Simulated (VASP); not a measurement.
# In16P16F (a cell with a defect) in VASP: notebook

Runs on In16P16F (a cell with a defect). Level: PBE. Tasks: single point.

Everything below comes from runs of VASP 6.6.1. Logs are shortened: lines on timing, memory, paths and dates and some standing lists are left out, and cuts for length are marked.

### Step 1. The cell of the first run

The cell holds a defect, 33 atoms: a = 10.233 Å, b = 10.233 Å, c = 10.233 Å, α = 109.47°, β = 109.47°, γ = 109.47°.

### Step 2. Single point, PBE

Input file INCAR:

```
SYSTEM = In16P16F
  ALGO = Normal
  EDIFF = 1E-6
  ENCUT = 520
  GGA = PE
  GGA_COMPAT = .FALSE.
  ISIF = 2
  ISMEAR = -1
  LASPH = .TRUE.
  LCHARG = .FALSE.
  LREAL = Auto
  LWAVE = .FALSE.
  NBANDS = 170
  NELECT = 296.0
  NELM = 120
  PREC = Accurate
  SIGMA = 0.01
```

Input file KPOINTS:

```
Automatic mesh
0
Gamma
  1 1 1
  0.25 0.25 0.25
```

Input file POSCAR:

```
In16P16F
1.0
   -5.9082634700      5.9082634700     -5.9082634700
    5.9082634700      5.9082634700      5.9082634700
    5.9082634700     -5.9082634700     -5.9082634700
In P F
16 16 1
Direct
   -0.0001642543     -0.0008029220      0.0033966673
   -0.0006627978      0.2521622061      0.7503291708
   -0.0003983623      0.5116555527      0.5006243338
   -0.0008797882      0.7493698061      0.2617669233
    0.2373914845     -0.0121512065      0.7386241054
    0.2490288075      0.2519438720      0.5006647889
    0.2519824898      0.4995043500      0.2506559616
    0.2492798692      0.7492162552      0.0030518340
    0.5017806469     -0.0010079768      0.5005553038
    0.4968925888      0.2469654539      0.2477858209
    0.4972839557      0.4964930294     -0.0016189921
    0.5021064860      0.7495924031      0.7503223686
    0.7495983787      0.0025311974      0.2512338873
    0.7467993321      0.2465945762     -0.0019723746
    0.7494545681      0.4997586321      0.7533762252
    0.7610589334      0.7493094593      0.5006577848
   -0.0008355878      0.0064686810      0.7575206719
   -0.0005051872      0.2543288146      0.5006955346
   -0.0007614172      0.4925235810      0.2434370596
   -0.0004251955      0.7492263936      0.0048841079
    0.2560350247      0.0061358716      0.5002575666
    0.2495721602      0.2495383736      0.2508094882
    0.2496473437      0.4993398790      0.0005232595
    0.2565781125      0.7498078948      0.7576264154
    0.4991266927     -0.0005826979      0.2505919357
    0.4950179401      0.2446544518     -0.0039745095
    0.4992142180      0.4994847495      0.7507062312
    0.5037255197      0.7492704986      0.5004284785
    0.7497295186     -0.0007206270      0.0009160911
    0.7491945305      0.2493926794      0.7504304325
    0.7425136631      0.4924978410      0.5006378717
    0.7426173912      0.7496428788      0.2438799350
   -0.0007992721      0.7495178663      0.5008939386
```

Potentials or basis: VASP PAW PBE potentials, release 64 (In_d, P, F).

Launch:

```sh
cat potpaw_PBE.64/In_d/POTCAR potpaw_PBE.64/P/POTCAR potpaw_PBE.64/F/POTCAR > POTCAR
mpirun -np 1 vasp_std > vasp.out
```

OUTCAR:

```text
SYSTEM = In16P16F
   EDIFF = 1E-6
   ENCUT = 520
   GGA = PE
   ISIF = 2
   ISMEAR = -1
   LASPH = .TRUE.
   LREAL = Auto
   NELECT = 296.0
   NELM = 120
   PREC = Accurate

 ion  position               nearest neighbor table
   1  1.000  0.999  0.003-  17 2.54  22 2.55  29 2.55  20 2.56
   2  0.999  0.252  0.750-  17 2.54  23 2.55  30 2.55  18 2.56
   3  1.000  0.512  0.501-  33 2.43  19 2.57  24 2.57  31 2.57  18 2.63   5 3.98  16 3.98   4 3.98

   4  0.999  0.749  0.262-  33 2.45  32 2.57  21 2.57  19 2.57  20 2.63   3 3.98   5 3.98  16 3.99

   5  0.237  0.988  0.739-  33 2.44  21 2.57  17 2.57  24 2.57  26 2.63   3 3.98  16 3.98   4 3.98

   6  0.249  0.252  0.501-  21 2.54  22 2.55  27 2.55  18 2.56
   7  0.252  0.500  0.251-  19 2.54  22 2.55  23 2.55  28 2.56
   8  0.249  0.749  0.003-  24 2.54  23 2.55  25 2.55  20 2.56
   9  0.502  0.999  0.501-  21 2.54  25 2.55  30 2.55  28 2.56
  10  0.497  0.247  0.248-  31 2.54  22 2.55  25 2.55  26 2.56
  11  0.497  0.496  0.998-  32 2.54  23 2.55  27 2.55  26 2.56
  12  0.502  0.750  0.750-  24 2.54  27 2.55  29 2.55  28 2.56
  13  0.750  0.003  0.251-  32 2.54  25 2.55  29 2.55  18 2.56
  14  0.747  0.247  0.998-  19 2.54  29 2.55  30 2.55  26 2.56
  15  0.749  0.500  0.753-  31 2.54  27 2.55  30 2.55  20 2.56
  16  0.761  0.749  0.501-  33 2.44  31 2.57  17 2.57  32 2.57  28 2.63   3 3.98   5 3.98   4 3.99

  17  0.999  0.006  0.758-   2 2.54   1 2.54  16 2.57   5 2.57
  18  0.999  0.254  0.501-   6 2.56  13 2.56   2 2.56   3 2.63
  19  0.999  0.493  0.243-  14 2.54   7 2.54   3 2.57   4 2.57
  20  1.000  0.749  0.005-   8 2.56  15 2.56   1 2.56   4 2.63
  21  0.256  0.006  0.500-   6 2.54   9 2.54   5 2.57   4 2.57
  22  0.250  0.250  0.251-   1 2.55  10 2.55   7 2.55   6 2.55
[... 9 lines left out ...]
  32  0.743  0.750  0.244-  11 2.54  13 2.54   4 2.57  16 2.57
  33  0.999  0.750  0.501-   3 2.43  16 2.44   5 2.44   4 2.45

  LATTYP: Found a body centered cubic cell.
 ALAT       =    11.8165269400

  Lattice vectors:

 A1 = (  -5.9082634700,   5.9082634700,  -5.9082634700)
 A2 = (   5.9082634700,   5.9082634700,   5.9082634700)
 A3 = (   5.9082634700,  -5.9082634700,  -5.9082634700)

Analysis of symmetry for initial positions (statically):
=====================================================================
 Subroutine PRICEL returns:
 Original cell was already a primitive cell.

 Routine SETGRP: Setting up the symmetry group for a
 body centered cubic supercell.

 Subroutine GETGRP returns: Found  1 space group operations
 (whereof  1 operations were pure point group operations)
 out of a pool of 48 trial point group operations.

The static configuration has the point symmetry C_1 .

Analysis of symmetry for dynamics (positions and initial velocities):
=====================================================================
 Subroutine PRICEL returns:
 Original cell was already a primitive cell.

 Routine SETGRP: Setting up the symmetry group for a
 body centered cubic supercell.

 Subroutine GETGRP returns: Found  1 space group operations
 (whereof  1 operations were pure point group operations)
 out of a pool of 48 trial point group operations.

The dynamic configuration has the point symmetry C_1 .

 Subroutine INISYM returns: Found  1 space group operations
 (whereof  1 operations are pure point group operations),
 and found     1 'primitive' translations

----------------------------------------------------------------------------------------

                                     Primitive cell

  volume of cell :     824.9727

  direct lattice vectors                    reciprocal lattice vectors
    -5.908263470  5.908263470 -5.908263470     0.000000000  0.084627235 -0.084627235
     5.908263470  5.908263470  5.908263470     0.084627235  0.084627235  0.000000000
     5.908263470 -5.908263470 -5.908263470     0.084627235  0.000000000 -0.084627235

  length of vectors
    10.233412515 10.233412515 10.233412515     0.119680983  0.119680983  0.119680983

  position of ions in fractional coordinates (direct lattice)
     0.999835746  0.999197078  0.003396667
     0.999337202  0.252162206  0.750329171
     0.999601638  0.511655553  0.500624334
     0.999120212  0.749369806  0.261766923
     0.237391485  0.987848793  0.738624105
     0.249028807  0.251943872  0.500664789
[... 25 lines left out ...]
     0.742617391  0.749642879  0.243879935
     0.999200728  0.749517866  0.500893939

  ion indices of the primitive-cell ions
   primitive index   ion index
                 1           1
                 2           2
                 3           3
                 4           4
                 5           5
                 6           6
[... 25 lines left out ...]
                32          32
                33          33

----------------------------------------------------------------------------------------

 KPOINTS: Automatic mesh

Automatic generation of k-mesh.
 Grid dimensions read from file:
 generate k-points for:    1    1    1

 Generating k-lattice:

  Cartesian coordinates                     Fractional coordinates (reciprocal lattice)
     0.000000000  0.084627235 -0.084627235     1.000000000  0.000000000  0.000000000
     0.084627235  0.084627235  0.000000000     0.000000000  1.000000000  0.000000000
     0.084627235  0.000000000 -0.084627235     0.000000000  0.000000000  1.000000000

  Length of vectors
     0.119680983  0.119680983  0.119680983

  Shift w.r.t. Gamma in fractional coordinates (k-lattice)
     0.250000000  0.250000000  0.250000000

 Subroutine IBZKPT returns following result:
 ===========================================

 Found      1 irreducible k-points:

 Following reciprocal coordinates:
            Coordinates               Weight
  0.250000  0.250000  0.250000      2.000000
   k-points           NKPTS =      1   k-points in BZ     NKDIM =      1   number of bands    NBANDS=    170
   number of dos      NEDOS =    301   number of ions     NIONS =     33
   total plane-waves  NPLWV = 512000
   dimension x,y,z NGX =    80 NGY =   80 NGZ =   80
   dimension x,y,z NGXF=   160 NGYF=  160 NGZF=  160
   ions per type =              16  16   1
   NGX,Y,Z   is equivalent  to a cutoff of  13.00, 13.00, 13.00 a.u.
   NGXF,Y,Z  is equivalent  to a cutoff of  25.99, 25.99, 25.99 a.u.
 SYSTEM =  In16P16F
   PREC   = accura    normal or accurate (medium, high low for compatibility)
   ISTART =      0    job   : 0-new  1-cont  2-samecut
   ICHARG =      2    charge: 1-file 2-atom 10-const
   ISPIN  =      1    spin polarized calculation?
   LNONCOLLINEAR =      F non collinear calculations
   LSORBIT =      F    spin-orbit coupling
   LASPH  =      T    aspherical Exc in radial PAW
   ENCUT  =  520.0 eV  38.22 Ry    6.18 a.u.  19.03 19.03 19.03*2*pi/ulx,y,z
   NELM   =    120;   NELMIN=  2; NELMDL= -5     # of ELM steps
   EDIFF  = 0.1E-05   stopping-criterion for ELM
   LREAL  =      T    real-space projection
   EDIFFG = 0.1E-04   stopping-criterion for IOM
   NSW    =      0    number of steps for IOM
   IBRION =     -1    ionic relax: 0-MD 1-quasi-New 2-CG
   NFREE  =      0    steps in history (QN), initial steepest desc. (CG)
   ISIF   =      2    stress and relaxation
   ISYM   =      2    0-nonsym 1-usesym 2-fastsym
   POTIM  = 0.5000    time-step for ionic-motion
   TEBEG  =    0.0;   TEEND  =   0.0 temperature during run
   PSTRESS=    0.0 pullay stress
   NELECT =     296.0000    total number of electrons
   NUPDOWN=      -1.0000    fix difference up-down
   EMIN   =  10.00;   EMAX   =-10.00  energy-range for DOS
   EFERMI =   0.00;   METHOD = LEGACY
   ISMEAR =    -1;   SIGMA  =   0.01  broadening in eV -4-tet -1-fermi 0-gaus
   EFERMI_NEDOS =   21; number of points for ismear=-14 and -15
   IALGO  =     38    algorithm
   IMIX   =      4    mixing-type and parameters
     AMIX     =   0.40;   BMIX     =  1.00
     AMIX_MAG =   1.60;   BMIX_MAG =  1.00
  volume/ion in A,a.u.               =      25.00       168.70
  Fermi-wavevector in a.u.,A,eV,Ry     =   1.163301  2.198321 18.412355  1.353270
  Thomas-Fermi vector in A             =   2.299853
   LORBIT       =      0    0 simple, 1 ext, 2 COOP (PROOUT), +10 PAW based schemes
   GGA     = PE    functional components
   LHFCALC =     F    Hartree Fock is set to
   AEXX    =    0.0000 exact exchange contribution
   IVDW    =     0    specifies the selected vdW correction
   LEPSILON=     F    determine dielectric tensor
   LRPA    =     F    only Hartree local field effects (RPA)
 non-spin polarized calculation
  energy-cutoff  :      520.00
  volume of cell :      824.97
 maximum number of plane-waves:     22108
 NGX is ok and might be reduce to    80
   NGX = 39   NGY = 39   NGZ = 39

 number of electron     295.9999971 magnetization

 Free energy of the ion-electron system (eV)
  ---------------------------------------------------
  ext. energy  EPLUGINS =         0.00000000
  ---------------------------------------------------
  free energy    TOTEN  =      -131.72182083 eV

  energy without entropy =     -131.72182083  energy(sigma->0) =     -131.72182083

 E-fermi :   4.8730     XC(G=0):  -9.2477

 val. band max:        4.5729832838   @ k =   0.2500   0.2500   0.2500
 cond. band min:       6.7669328240   @ k =   0.2500   0.2500   0.2500
 fundamental gap:      2.1939495402
 Fermi energy:         4.8730053579

 k-point     1 :       0.2500    0.2500    0.2500
  band No.  band energies     occupation
      1     -17.7606      2.00000
      2      -9.3379      2.00000
      3      -9.3371      2.00000
      4      -9.3365      2.00000
      5      -9.3261      2.00000
      6      -9.3255      2.00000
[... 152 lines left out ...]
    159       7.5819      0.00000
    160       7.5826      0.00000
 [bands above 160 left out]

------------------------ aborting loop because EDIFF is reached ----------------------------------------

  FORCE on cell =-STRESS in cart. coord.  units (eV):
  Direction    XX          YY          ZZ          XY          YZ          ZX
  --------------------------------------------------------------------------------------
  -------------------------------------------------------------------------------------
  Total       21.7870581     21.7734592     21.8111051      0.0230080     -0.0292595      0.0191825
  in kB       42.3125912     42.2861807     42.3592927      0.0446838     -0.0568249      0.0372542
  external PRESSURE =      42.3193549 kB  Pullay stress =       0.0000000 kB

 VOLUME and BASIS-vectors are now :
 -----------------------------------------------------------------------------
  energy-cutoff  :      520.00
  volume of cell :      824.97
      direct lattice vectors                 reciprocal lattice vectors
    -5.908263470  5.908263470 -5.908263470     0.000000000  0.084627235 -0.084627235
     5.908263470  5.908263470  5.908263470     0.084627235  0.084627235  0.000000000
     5.908263470 -5.908263470 -5.908263470     0.084627235  0.000000000 -0.084627235

 POSITION                                       TOTAL-FORCE (eV/Angst)
 -----------------------------------------------------------------------------------
      0.01629     11.79074     -0.02384        -0.007773     -0.002983      0.005954
      0.01864      2.96105     -8.84765        -0.004470     -0.002697     -0.002112
      0.07491      5.97109     -5.84073        -0.017127     -0.008792     -0.011735
      0.07100      8.78395     -3.02218        -0.003033      0.013684     -0.005945
      8.79789      2.87506      0.06991         0.003631      0.012744     -0.010423
      2.97528      0.00182     -2.94084         0.000025     -0.001611     -0.006767
[... 25 lines left out ...]
      1.48242      7.37576     -1.39940         0.002044     -0.002386      0.009181
      1.48422      7.37248     -4.43461        -0.014519      0.010956      0.003184
 -----------------------------------------------------------------------------------
    total drift:                                0.036425     -0.027947     -0.013386

  FREE ENERGIE OF THE ION-ELECTRON SYSTEM (eV)
  ---------------------------------------------------
  free  energy   TOTEN  =      -131.7218208293 eV

  energy  without entropy=     -131.7218208293  energy(sigma->0) =     -131.72182083
```

Run time: 14 min. Hardware: 1 thread of Intel Xeon 8259CL, shared host; peak memory 1 GiB.

Results:

```yaml
Free_energy: -131.7218 eV
Largest_force: 0.023 eV/Å
```

Forces in eV/Å, atoms in the order of the input:
```
In  -0.008 -0.003  0.006
In  -0.004 -0.003 -0.002
In  -0.017 -0.009 -0.012
In  -0.003  0.014 -0.006
In   0.004  0.013 -0.010
In   0.000 -0.002 -0.007
In   0.016  0.004  0.008
In  -0.004  0.006  0.006
In   0.009 -0.002  0.002
In   0.002  0.001 -0.008
In   0.001  0.000  0.004
In   0.010 -0.006  0.001
In  -0.004 -0.001 -0.011
In   0.004 -0.013  0.010
In  -0.002 -0.005  0.007
In   0.006 -0.008  0.014
P    0.004  0.001 -0.007
P   -0.002 -0.005  0.003
P    0.005  0.006 -0.005
P    0.005  0.000  0.006
P    0.002  0.007 -0.001
P    0.000  0.000  0.003
P    0.003 -0.007 -0.005
P   -0.003 -0.001  0.000
P   -0.003  0.003 -0.006
P   -0.002  0.002  0.005
P   -0.004  0.003 -0.007
P   -0.004  0.003 -0.001
P   -0.001  0.002  0.007
P    0.005 -0.002 -0.007
P   -0.004 -0.006  0.000
P    0.002 -0.002  0.009
F   -0.015  0.011  0.003
```

Caveat: the k points lie up to 0.75 Å⁻¹ apart; the cell carries a net charge on a neutralising background, which shifts energy and pressure; the cell is charged against a uniform background, so pressure and absolute levels hang on convention; spin-orbit coupling is left out, which moves the levels of the heavy elements.

### Step 3. Single point, PBE

Input file INCAR:

```
SYSTEM = In16P16F
ALGO     = Normal         ! electronic algorithm
EDIFF    = 1E-6           ! SCF threshold, eV
ENCUT    = 520            ! plane-wave cutoff, eV
GGA      = PE             ! functional
GGA_COMPAT= .False.      
ISIF     = 2              ! what is computed and relaxed
ISMEAR   = -1             ! smearing method
LASPH    = .True.         ! aspherical terms in the spheres
LCHARG   = .False.        ! write CHGCAR
LREAL    = Auto         
LWAVE    = .False.        ! write WAVECAR
NBANDS   = 170            ! bands
NELM     = 120            ! most SCF steps
PREC     = Accurate       ! precision mode
SIGMA    = 0.01           ! smearing width, eV
```

KPOINTS is that of step 2.

Input file POSCAR:

```
In16P16F
1.0
   -5.9082634700      5.9082634700     -5.9082634700
    5.9082634700      5.9082634700      5.9082634700
    5.9082634700     -5.9082634700     -5.9082634700
In P F
16 16 1
Direct
    0.0001590589      0.0003695622      0.0037782642
    0.0002230746      0.2542017665      0.7502246259
    0.0001044634      0.5127567178      0.5001136005
    0.0002289072      0.7505029066      0.2621213855
    0.2382044884     -0.0114757257      0.7381553616
    0.2502009614      0.2541688372      0.5001974945
    0.2540580138      0.5005948509      0.2503467912
    0.2501705870      0.7504420182      0.0038104689
    0.5038599501      0.0004687547      0.5002381102
    0.4964874979      0.2467366505      0.2464444785
    0.4965440148      0.4968330558     -0.0035258289
    0.5038179058      0.7504944088      0.7501048117
    0.7501796604      0.0042117756      0.2501792055
    0.7466553215      0.2468465879     -0.0034200618
    0.7502958194      0.5005055753      0.7538824018
    0.7624120521      0.7505518300      0.5001393555
    0.0003006484      0.0078916054      0.7576104682
    0.0002152538      0.2543431007      0.5002442024
    0.0003461545      0.4932074545      0.2429069484
    0.0002311438      0.7504524907      0.0040496262
    0.2575143575      0.0077524033      0.5001966906
    0.2501584346      0.2504193792      0.2501702193
    0.2502531198      0.5004863152      0.0002554130
    0.2575711017      0.7505143384      0.7575688914
    0.5001937002      0.0004598593      0.2502213909
    0.4965562395      0.2467641318     -0.0035235910
    0.5002082918      0.5004686506      0.7501678650
    0.5042420642      0.7505512101      0.5002621633
    0.7502204744      0.0004536788      0.0001995286
    0.7502331519      0.2504872301      0.7502160249
    0.7427424454      0.4931081993      0.5002071332
    0.7429574358      0.7505215983      0.2428352910
    0.0001814379      0.7504581263      0.5003227675
```

Potentials or basis: VASP PAW PBE potentials, release 64 (In_d, P, F).

Launch:

```sh
cat potpaw_PBE.64/In_d/POTCAR potpaw_PBE.64/P/POTCAR potpaw_PBE.64/F/POTCAR > POTCAR
mpirun -np 1 vasp_std > vasp.out
```

Wall time 17 min (1 thread of Intel Xeon 8259CL, shared host); peak memory 1 GiB.

Results (log left out):

| Property | Result |
| --- | --- |
| Free energy | -136.3040 eV |
| Pressure | 2.3 GPa |
| Largest force | 0.021 eV/Å |
| Band gap on the k mesh | zero (an odd number of electrons rules out a gap without spin polarisation) |

Forces on the atoms (eV/Å):
```
In   0.009  0.005  0.002
In   0.008  0.004 -0.007
In  -0.014 -0.014 -0.008
In  -0.005 -0.007  0.003
In  -0.001 -0.003 -0.002
In   0.000  0.005 -0.008
In  -0.003  0.001 -0.002
In   0.002  0.005 -0.003
In   0.005  0.009  0.000
In   0.003 -0.003  0.006
In   0.001  0.002  0.009
In  -0.001  0.006 -0.007
In   0.002  0.002 -0.007
In  -0.006  0.002  0.008
In   0.006 -0.001  0.000
In  -0.004 -0.011 -0.004
P    0.000 -0.001  0.001
P   -0.004 -0.003 -0.001
P   -0.001 -0.002  0.001
P   -0.005  0.005  0.005
P    0.002  0.002  0.001
P    0.001  0.002  0.001
P    0.002  0.000  0.001
P   -0.001 -0.002 -0.001
P    0.000 -0.001  0.001
P    0.004  0.004 -0.002
P    0.001  0.004  0.001
P    0.006 -0.005  0.006
P    0.000  0.000  0.003
P    0.001 -0.001  0.001
P   -0.003  0.000  0.001
P    0.001 -0.003  0.002
F   -0.007 -0.003  0.001
```

Levels at points of the mesh, in eV from the Fermi level:
```tsv
k point	band 144	band 145	band 146	band 147	band 148	band 149	band 150	band 151	band 152	band 153
(0.25, 0.25, 0.25)	-0.10	-0.10	-0.02	-0.02	-0.02	2.22	2.22	2.22	2.25	2.95
```

Caveat: the k points lie up to 0.75 Å⁻¹ apart, too coarse for converged energies and pressures of a metal; spin-orbit coupling is left out, which moves the levels of the heavy elements; an odd number of electrons without spin polarisation forces a metal; a magnetic or distorted state may lie lower.

(Part 1 of 2 ends here.)

The gap in the log of VASP goes by the Fermi energy; the results here count the filled bands.